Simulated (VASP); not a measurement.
# HfSiO4 (I4_1/amd) in VASP: relaxation of cell and atoms with PBE

Aim: the relaxation of cell and atoms of HfSiO4 with PBE.

Program: VASP 6.6.1. These are calculated values, not measurements. Logs are shortened: lines on timing, memory, paths and dates and some standing lists are left out, and cuts for length are marked.

## Step 1: The cell of the first run

Symmetry: I4_1/amd, No. 141, tetragonal system. Conventional cell: a = 6.640 Å, b = 6.640 Å, c = 6.013 Å, α = 90.00°, β = 90.00°, γ = 90.00°. Within 2.8 Å of Hf (site symmetry -4m2) lie 8 O at 2.14 to 2.28 Å. Si (site symmetry -4m2) has 4 O at 1.64 Å within 2.2 Å. Within 2.3 Å of O (site symmetry m) lie 1 Si at 1.64 Å and 2 Hf at 2.14 to 2.28 Å.

## Step 2: Relaxation of cell and atoms, PBE

Contents of INCAR:

```
SYSTEM = HfSiO4
PREC     = Accurate       ! precision mode
ENCUT    = 600            ! plane-wave cutoff, eV
EDIFF    = 1E-7           ! SCF threshold, eV
ISMEAR   = 0              ! smearing method
SIGMA    = 0.02           ! smearing width, eV
LREAL    = .FALSE.        ! projectors in reciprocal space
LASPH    = .TRUE.         ! aspherical terms in the spheres
NELM     = 80             ! most SCF steps
ALGO     = Normal         ! electronic algorithm
ISIF     = 3              ! what is computed and relaxed
LWAVE    = .FALSE.        ! write WAVECAR
LCHARG   = .FALSE.        ! write CHGCAR
GGA      = PE             ! functional
IBRION   = 2              ! ionic algorithm
NSW      = 100            ! ionic steps
EDIFFG   = -0.005         ! ionic threshold
```

Contents of KPOINTS:

```
regular mesh
0
G
  6 6 6
  0 0 0
```

Contents of POSCAR:

```
HfSiO4
1.0
   -3.3197545263      3.3197545263      3.0062646184
    3.3197545263     -3.3197545263      3.0062646184
    3.3197545263      3.3197545263     -3.0062646184
Hf Si O
2 2 8
Direct
    0.0000000000      0.0000000000      0.0000000000
    0.7500000000      0.2500000000      0.5000000000
    0.2500000000      0.7500000000      0.5000000000
    0.5000000000      0.5000000000      0.0000000000
    0.1347960297      0.3193123530      0.8154836766
    0.0693123530      0.7538286764      0.6845163234
    0.0693123530      0.3847960297      0.3154836766
    0.5038286764      0.3193123530      0.1845163234
    0.6806876470      0.4961713236      0.8154836766
    0.6152039703      0.9306876470      0.6845163234
    0.2461713236      0.9306876470      0.3154836766
    0.6806876470      0.8652039703      0.1845163234
```

Potentials or basis: VASP PAW PBE potentials, release 64 (Hf_pv, Si, O).

On the command line:

```bash
$ cat potpaw_PBE.64/Hf_pv/POTCAR potpaw_PBE.64/Si/POTCAR potpaw_PBE.64/O/POTCAR > POTCAR
$ mpirun -np 1 vasp_std > vasp.out
```

OUTCAR:

```text
SYSTEM = HfSiO4
   PREC = Accurate
   ENCUT = 600
   EDIFF = 1E-7
   ISMEAR = 0
   LREAL = .FALSE.
   LASPH = .TRUE.
   NELM = 80
   ISIF = 3
   GGA = PE
   IBRION = 2
   NSW = 100
   EDIFFG = -0.005

 ion  position               nearest neighbor table
   1  0.000  0.000  0.000-   6 2.14  11 2.14  10 2.14   7 2.14   8 2.28   9 2.28  12 2.28   5 2.28
                             4 3.01   4 3.01   2 3.64   2 3.64   2 3.64   2 3.64
   2  0.750  0.250  0.500-   8 2.14   9 2.14   5 2.14  12 2.14   6 2.28  11 2.28   7 2.28  10 2.28
                             3 3.01   3 3.01   1 3.64   1 3.64   1 3.64   1 3.64
   3  0.250  0.750  0.500-   7 1.64  10 1.64   6 1.64  11 1.64   2 3.01   2 3.01
   4  0.500  0.500  0.000-   5 1.64  12 1.64   9 1.64   8 1.64   1 3.01   1 3.01
   5  0.135  0.319  0.815-   4 1.64   2 2.14   1 2.28
   6  0.069  0.754  0.685-   3 1.64   1 2.14   2 2.28
   7  0.069  0.385  0.315-   3 1.64   1 2.14   2 2.28
   8  0.504  0.319  0.185-   4 1.64   2 2.14   1 2.28
   9  0.681  0.496  0.815-   4 1.64   2 2.14   1 2.28
  10  0.615  0.931  0.685-   3 1.64   1 2.14   2 2.28
  11  0.246  0.931  0.315-   3 1.64   1 2.14   2 2.28
  12  0.681  0.865  0.185-   4 1.64   2 2.14   1 2.28

  LATTYP: Found a body centered tetragonal cell.
 ALAT       =     6.6395090526
 C/A-ratio  =     0.9055683469

  Lattice vectors:

 A1 = (  -3.3197545263,   3.3197545263,   3.0062646184)
 A2 = (   3.3197545263,  -3.3197545263,   3.0062646184)
 A3 = (   3.3197545263,   3.3197545263,  -3.0062646184)

Analysis of symmetry for initial positions (statically):
=====================================================================
 Subroutine PRICEL returns:
 Original cell was already a primitive cell.

 Routine SETGRP: Setting up the symmetry group for a
 body centered tetragonal supercell.

 Subroutine GETGRP returns: Found 16 space group operations
 (whereof  8 operations were pure point group operations)
 out of a pool of 16 trial point group operations.

The static configuration has the point symmetry D_2d.
 The point group associated with its full space group is D_4h.

Analysis of symmetry for dynamics (positions and initial velocities):
=====================================================================
 Subroutine PRICEL returns:
 Original cell was already a primitive cell.

 Routine SETGRP: Setting up the symmetry group for a
 body centered tetragonal supercell.

 Subroutine GETGRP returns: Found 16 space group operations
 (whereof  8 operations were pure point group operations)
 out of a pool of 16 trial point group operations.

The dynamic configuration has the point symmetry D_2d.
 The point group associated with its full space group is D_4h.

 Subroutine INISYM returns: Found 16 space group operations
 (whereof  8 operations are pure point group operations),
 and found     1 'primitive' translations

----------------------------------------------------------------------------------------

                                     Primitive cell

  volume of cell :     132.5254

  direct lattice vectors                    reciprocal lattice vectors
    -3.319754526  3.319754526  3.006264618     0.000000000  0.150613546  0.166319358
     3.319754526 -3.319754526  3.006264618     0.150613546  0.000000000  0.166319358
     3.319754526  3.319754526 -3.006264618     0.150613546  0.150613546  0.000000000

  length of vectors
     5.574869253  5.574869253  5.574869253     0.224380411  0.224380411  0.212999719

  position of ions in fractional coordinates (direct lattice)
     0.000000000  0.000000000  0.000000000
     0.750000000  0.250000000  0.500000000
     0.250000000  0.750000000  0.500000000
     0.500000000  0.500000000  0.000000000
     0.134796030  0.319312353  0.815483677
     0.069312353  0.753828676  0.684516323
     0.069312353  0.384796030  0.315483677
     0.503828676  0.319312353  0.184516323
     0.680687647  0.496171324  0.815483677
     0.615203970  0.930687647  0.684516323
     0.246171324  0.930687647  0.315483677
     0.680687647  0.865203970  0.184516323

  ion indices of the primitive-cell ions
   primitive index   ion index
                 1           1
                 2           2
                 3           3
                 4           4
                 5           5
                 6           6
                 7           7
                 8           8
                 9           9
                10          10
                11          11
                12          12

----------------------------------------------------------------------------------------

 KPOINTS: regular mesh

Automatic generation of k-mesh.
 Grid dimensions read from file:
 generate k-points for:    6    6    6

 Generating k-lattice:

  Cartesian coordinates                     Fractional coordinates (reciprocal lattice)
     0.000000000  0.025102258  0.027719893     0.166666667  0.000000000  0.000000000
     0.025102258  0.000000000  0.027719893     0.000000000  0.166666667  0.000000000
     0.025102258  0.025102258  0.000000000     0.000000000  0.000000000  0.166666667

  Length of vectors
     0.037396735  0.037396735  0.035499953

  Shift w.r.t. Gamma in fractional coordinates (k-lattice)
     0.000000000  0.000000000  0.000000000

 Subroutine IBZKPT returns following result:
 ===========================================

 Found     30 irreducible k-points:

 Following reciprocal coordinates:
            Coordinates               Weight
  0.000000  0.000000  0.000000      1.000000
  0.166667  0.000000  0.000000      8.000000
  0.333333 -0.000000  0.000000      8.000000
  0.500000  0.000000  0.000000      4.000000
  0.166667  0.166667  0.000000      8.000000
  0.333333  0.166667  0.000000     16.000000
[... 16 lines left out ...]
 -0.333333 -0.333333  0.166667      8.000000
 -0.166667 -0.333333  0.166667      8.000000
 [... further k-points ...]
   k-points           NKPTS =     30   k-points in BZ     NKDIM =     30   number of bands    NBANDS=     45
   number of dos      NEDOS =    301   number of ions     NIONS =     12
   total plane-waves  NPLWV = 110592
   dimension x,y,z NGX =    48 NGY =   48 NGZ =   48
   dimension x,y,z NGXF=    96 NGYF=   96 NGZF=   96
   ions per type =               2   2   8
   NGX,Y,Z   is equivalent  to a cutoff of  14.31, 14.31, 14.31 a.u.
   NGXF,Y,Z  is equivalent  to a cutoff of  28.63, 28.63, 28.63 a.u.
 SYSTEM =  HfSiO4
   PREC   = accura    normal or accurate (medium, high low for compatibility)
   ISTART =      0    job   : 0-new  1-cont  2-samecut
   ICHARG =      2    charge: 1-file 2-atom 10-const
   ISPIN  =      1    spin polarized calculation?
   LNONCOLLINEAR =      F non collinear calculations
   LSORBIT =      F    spin-orbit coupling
   LASPH  =      T    aspherical Exc in radial PAW
   ENCUT  =  600.0 eV  44.10 Ry    6.64 a.u.  11.13 11.13 11.13*2*pi/ulx,y,z
   NELM   =     80;   NELMIN=  2; NELMDL= -5     # of ELM steps
   EDIFF  = 0.1E-06   stopping-criterion for ELM
   LREAL  =      F    real-space projection
   EDIFFG = -.5E-02   stopping-criterion for IOM
   NSW    =    100    number of steps for IOM
   IBRION =      2    ionic relax: 0-MD 1-quasi-New 2-CG
   NFREE  =      1    steps in history (QN), initial steepest desc. (CG)
   ISIF   =      3    stress and relaxation
   ISYM   =      2    0-nonsym 1-usesym 2-fastsym
   POTIM  = 0.5000    time-step for ionic-motion
   TEBEG  =    0.0;   TEEND  =   0.0 temperature during run
   PSTRESS=    0.0 pullay stress
   NELECT =      76.0000    total number of electrons
   NUPDOWN=      -1.0000    fix difference up-down
   EMIN   =  10.00;   EMAX   =-10.00  energy-range for DOS
   EFERMI =   0.00;   METHOD = LEGACY
   ISMEAR =     0;   SIGMA  =   0.02  broadening in eV -4-tet -1-fermi 0-gaus
   EFERMI_NEDOS =   21; number of points for ismear=-14 and -15
   IALGO  =     38    algorithm
   IMIX   =      4    mixing-type and parameters
     AMIX     =   0.40;   BMIX     =  1.00
     AMIX_MAG =   1.60;   BMIX_MAG =  1.00
  volume/ion in A,a.u.               =      11.04        74.53
  Fermi-wavevector in a.u.,A,eV,Ry     =   1.360128  2.570268 25.170058  1.849947
  Thomas-Fermi vector in A             =   2.486816
   LORBIT       =      0    0 simple, 1 ext, 2 COOP (PROOUT), +10 PAW based schemes
   GGA     = PE    functional components
   LHFCALC =     F    Hartree Fock is set to
   AEXX    =    0.0000 exact exchange contribution
   IVDW    =     0    specifies the selected vdW correction
   LEPSILON=     F    determine dielectric tensor
   LRPA    =     F    only Hartree local field effects (RPA)
 conjugate gradient relaxation of ions
 non-spin polarized calculation
 Gauss-broadening in eV      SIGMA  =   0.02
  energy-cutoff  :      600.00
  volume of cell :      132.53
 maximum number of plane-waves:      4452
 NGX is ok and might be reduce to    48
   NGX = 23   NGY = 23   NGZ = 23

--------------------------------------- Ionic step        1  -------------------------------------------

 number of electron      76.0000005 magnetization

 Free energy of the ion-electron system (eV)
  ---------------------------------------------------
  ext. energy  EPLUGINS =         0.00000000
  ---------------------------------------------------
  free energy    TOTEN  =      -108.68575810 eV

  energy without entropy =     -108.68575810  energy(sigma->0) =     -108.68575810

------------------------ aborting loop because EDIFF is reached ----------------------------------------

  FORCE on cell =-STRESS in cart. coord.  units (eV):
  Direction    XX          YY          ZZ          XY          YZ          ZX
  --------------------------------------------------------------------------------------
  -------------------------------------------------------------------------------------
  Total       -1.3385034     -1.3385034     -1.0349887      0.0000000     -0.0000000      0.0000000
  in kB      -16.1819521    -16.1819521    -12.5125855      0.0000000     -0.0000000      0.0000000
  external PRESSURE =     -14.9588299 kB  Pullay stress =       0.0000000 kB
[... 307 lines left out ...]
  energy  without entropy=     -108.6950203949  energy(sigma->0) =     -108.69502039

--------------------------------------- Ionic step        8  -------------------------------------------

 number of electron      76.0000008 magnetization

 Free energy of the ion-electron system (eV)
  ---------------------------------------------------
  ext. energy  EPLUGINS =         0.00000000
  ---------------------------------------------------
  free energy    TOTEN  =      -108.69503430 eV

  energy without entropy =     -108.69503430  energy(sigma->0) =     -108.69503430

 E-fermi :   3.2182     XC(G=0): -10.9926

 val. band max:        3.1371151082   @ k =   0.0000   0.0000   0.0000
 cond. band min:       8.4820359714   @ k =   0.3333   0.3333   0.1667
 fundamental gap:      5.3449208632
 Fermi energy:         3.2182221614

 k-point     1 :       0.0000    0.0000    0.0000
  band No.  band energies     occupation
      1     -26.2516      2.00000
      2     -26.2516      2.00000
      3     -26.1857      2.00000
      4     -26.1758      2.00000
      5     -26.0869      2.00000
      6     -26.0869      2.00000
[... 1141 lines left out ...]
     44      10.2268      0.00000
     45      10.9039      0.00000

 [... further k-points ...]

------------------------ aborting loop because EDIFF is reached ----------------------------------------

  FORCE on cell =-STRESS in cart. coord.  units (eV):
  Direction    XX          YY          ZZ          XY          YZ          ZX
  --------------------------------------------------------------------------------------
  -------------------------------------------------------------------------------------
  Total        0.0158621      0.0158621     -0.0030310      0.0000000      0.0000000      0.0000000
  in kB        0.1933118      0.1933118     -0.0369385      0.0000000      0.0000000      0.0000000
  external PRESSURE =       0.1165617 kB  Pullay stress =       0.0000000 kB
[... 27 lines left out ...]
  FREE ENERGIE OF THE ION-ELECTRON SYSTEM (eV)
  ---------------------------------------------------
  free  energy   TOTEN  =      -108.6950342970 eV

  energy  without entropy=     -108.6950342970  energy(sigma->0) =     -108.69503430

 reached required accuracy - stopping structural energy minimisation
```

Wall time 54 min (1 thread of Intel Xeon 8259CL, shared host); peak memory 0.46 GiB.

Results:

```yaml
Free_energy: -108.6950 eV
Relaxed_volume: 10.96 Å³/atom
Relaxed_cell: a = 5.560 Å, b = 5.560 Å, c = 5.560 Å, α = 106.95°, β = 106.95°, γ = 114.63°
Space_group_after_relaxing_to_0.1_Å: I4_1/amd (No. 141)
Energy_gained_by_relaxing: 0.8 meV/atom
Ionic_steps: 8
Pressure_after_relaxing: 0.0 GPa
Band_gap_on_the_k_mesh: 5.34 eV (least direct gap 5.68 eV)
```

Forces on the atoms (eV/Å):
```
Hf   0.000  0.000  0.000
Hf   0.000  0.000  0.000
Si   0.000  0.000  0.000
Si   0.000  0.000  0.000
O    0.000 -0.001 -0.002
O    0.001  0.000 -0.002
O   -0.001  0.000 -0.002
O    0.000  0.001 -0.002
O   -0.001  0.000  0.002
O    0.000  0.001  0.002
O    0.000 -0.001  0.002
O    0.001  0.000  0.002
```

The path:
| step | energy change (eV) | largest force (eV/Å) | pressure (GPa) | volume (Å³) |
| --- | --- | --- | --- | --- |
| 1 | 0.0000 | 0.1872 | -1.50 | 132.53 |
| 2 | -0.0029 | 0.1557 | 1.37 | 130.56 |
| 3 | -0.0089 | 0.0240 | 0.06 | 131.44 |
| 4 | -0.0092 | 0.0119 | -0.02 | 131.47 |
| 5 | -0.0092 | 0.0106 | -0.04 | 131.48 |
| 6 | -0.0093 | 0.0139 | 0.08 | 131.43 |
| 7 | -0.0093 | 0.0056 | 0.03 | 131.45 |
| 8 | -0.0093 | 0.0023 | 0.01 | 131.47 |

Final structure:
```cif
data_structure
_symmetry_space_group_name_H-M 'P 1'
_symmetry_Int_Tables_number 1
_cell_length_a 5.5595
_cell_length_b 5.5595
_cell_length_c 5.5595
_cell_angle_alpha 106.953
_cell_angle_beta 106.953
_cell_angle_gamma 114.635
_cell_volume 131.47
loop_
_atom_site_label
_atom_site_type_symbol
_atom_site_fract_x
_atom_site_fract_y
_atom_site_fract_z
_atom_site_occupancy
Hf1 Hf 0.00000 0.00000 0.00000 1
Hf2 Hf 0.75000 0.25000 0.50000 1
Si1 Si 0.25000 0.75000 0.50000 1
Si2 Si 0.50000 0.50000 0.00000 1
O1 O 0.13364 0.31840 0.81524 1
O2 O 0.06840 0.75317 0.68476 1
O3 O 0.06840 0.38364 0.31524 1
O4 O 0.50317 0.31840 0.18476 1
O5 O 0.68160 0.49683 0.81524 1
O6 O 0.61636 0.93160 0.68476 1
O7 O 0.24683 0.93160 0.31524 1
O8 O 0.68160 0.86636 0.18476 1
```

Caveat: spin-orbit coupling is left out, which moves the levels of the heavy elements. A k mesh can miss the band edges.
